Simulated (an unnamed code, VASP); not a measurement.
**Two plane-wave programs on Tl2Sn2H5**

```
Tl Sn H
1.0
     3.66579    2.11645    7.80667
    -3.66579    2.11645    7.80667
     0.00000   -4.23289    7.80667
Tl Sn H
2 2 5
Direct
  0.06033 0.06033 0.06033
  0.93967 0.93967 0.93967
  0.15655 0.15655 0.15655
  0.84345 0.84345 0.84345
  0.50000 0.50000 0.00000
  0.00000 0.50000 0.50000
  0.50000 0.00000 0.50000
  0.50000 0.50000 0.50000
  0.00000 0.00000 0.00000
```

Alike in both runs: task relaxation of cell and atoms; functional PBE; k mesh 3 × 3 × 3; occupations gaussian, width 0.1 eV; no spin polarisation.

```csv
,VASP,unnamed code
version,VASP 6.6.1,unnamed code
potentials or method,"VASP PAW PBE potentials, release 64 (Tl_d, Sn_d, H), cutoff 600 eV","scalar-relativistic, plane waves, PAW"
valence electrons in the cell,59,59
```

```csv
,VASP,unnamed code,unnamed code less VASP
"gap on the k mesh at the Fermi level, each at its own relaxed structure (eV)",none,none,-
relaxed volume (Å³/atom),21.15,18.13,-3.022
relaxed length of the cell vector where the two differ most in proportion (Å),9.853,9.021,-0.8324
```

A gap of «none» marks a metal or a gap that the smearing closes. One of these differences is far larger than is usual between the two programs; its cause wasn't traced.

Spin-orbit coupling is off throughout. Noted on VASP's run: the volume moved by over 15 %.

Time and hardware:

- unnamed code: 116 s of wall time on 1 thread of an Arm Neoverse V1, started by `dft run input.yaml --threads 1 --pin off --max-ram 2560MiB --backend cpu --events-out ev --progress --plain --runs-dir out`.

Each run was timed once on a shared host, so it is rough. The unnamed code's time covers its whole relaxation, of 13 steps. The unnamed code was a development build. These times show the scale of the cost.
